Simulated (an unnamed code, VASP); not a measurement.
**One calculation of Sb, two programs**

```
CELL_PARAMETERS angstrom
0.00000 3.21951 3.21951
3.21951 0.00000 3.21951
3.21951 3.21951 0.00000
ATOMIC_POSITIONS crystal
Sb 0.00000 0.00000 0.00000
Sb 0.25000 0.25000 0.25000
```

Alike in both runs: task relaxation of cell and atoms; functional PBE; k mesh 10 × 10 × 10; occupations fermi-dirac, width 0.05 eV; no spin polarisation.

|  | VASP | unnamed code |
| --- | --- | --- |
| version | VASP 6.6.1 | unnamed code |
| potentials or method | VASP PAW PBE potentials, release 64 (Sb) | PAW with the unnamed code's default frozen-core files, scalar-relativistic |
| plane-wave cutoff (eV) | 600 | 420 |
| valence electrons in the cell | 10 | 30 |

VASP gave:

```
relaxed volume (Å³/atom)                                        : 42.70
relaxed length of the cell vector where the two differ most in proportion (Å) : 4.943
```

Problem. What did the unnamed code give for the same quantities?

Solution. Relaxed volume (Å³/atom): 42.67; relaxed length of the cell vector where the two differ most in proportion (Å): 4.942.

VASP's potentials hold 10 valence electrons a cell and the unnamed code's 30, so a difference there can come from the potentials and not from the codes.

Spin-orbit coupling is off throughout. Noted on VASP's run: the volume moved by over 15 %.

How long it took:

|  | VASP | unnamed code |
| --- | --- | --- |
| wall time | not given | 22 s |
| run on | 1 core | 1 thread |
| processor | Intel Xeon 8259CL | Arm Neoverse V2 |
| launch command | `mpirun -np 1 vasp_std > vasp.out` | `dft run input.yaml --threads 1 --pin off --max-ram 2048MiB --backend cpu --events-out ev --progress --plain --runs-dir out` |

Each time is that of a single run on a host shared with other jobs, which can slow it. The unnamed code's time covers its whole relaxation, of 8 steps. The unnamed code was a development build. These times show the scale of the cost.
